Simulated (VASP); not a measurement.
Runs of VASP 6.6.1 on Na. The structure is that of space group Fm-3m (No. 225), or close to it. The cells are those of the table. 

```tsv
cell	gap on the mesh (eV)	pressure (GPa)
a = 3.680 Å, angles 121.4, 121.4, 87.6°, 1 atom	none	0.6
a = 3.680 Å, angles 120.3, 120.3, 89.5°, 1 atom	none	0.3
a = 3.649 Å, angles 119.7, 119.7, 90.5°, 1 atom	none	(a)
a = 3.712 Å, angles 121.9, 121.9, 86.7°, 1 atom	none	0.3
a = 3.649 Å, angles 120.8, 120.8, 88.6°, 1 atom	none	0.6
a = 3.711 Å, angles 120.8, 120.8, 88.6°, 1 atom	none	0.2
```

Alike in all rows: task single point; level PBEsol; potentials or basis VASP PAW PBE potentials, release 64 (Na_pv); no spin polarisation; k mesh 16 × 16 × 16; cutoff (eV) 520; smearing gaussian 0.15 eV.

Problem. Estimate the missing entries.

Solution. (a) 0.4.

Caveats: the PAW data sets were made with another functional, which shifts forces and pressure a little.

A gap of «none» marks levels without a gap at the run's occupations.

Timing: 6 timed runs behind this (PBEsol single point) needed 53 s to 1.9 min of wall time each (median 86 s), on one MPI rank of AMD EPYC 7R43 (Zen 3). Launch command: `mpirun -np 1 vasp_std > vasp.out`. The hosts were shared with other jobs, which can slow a run.
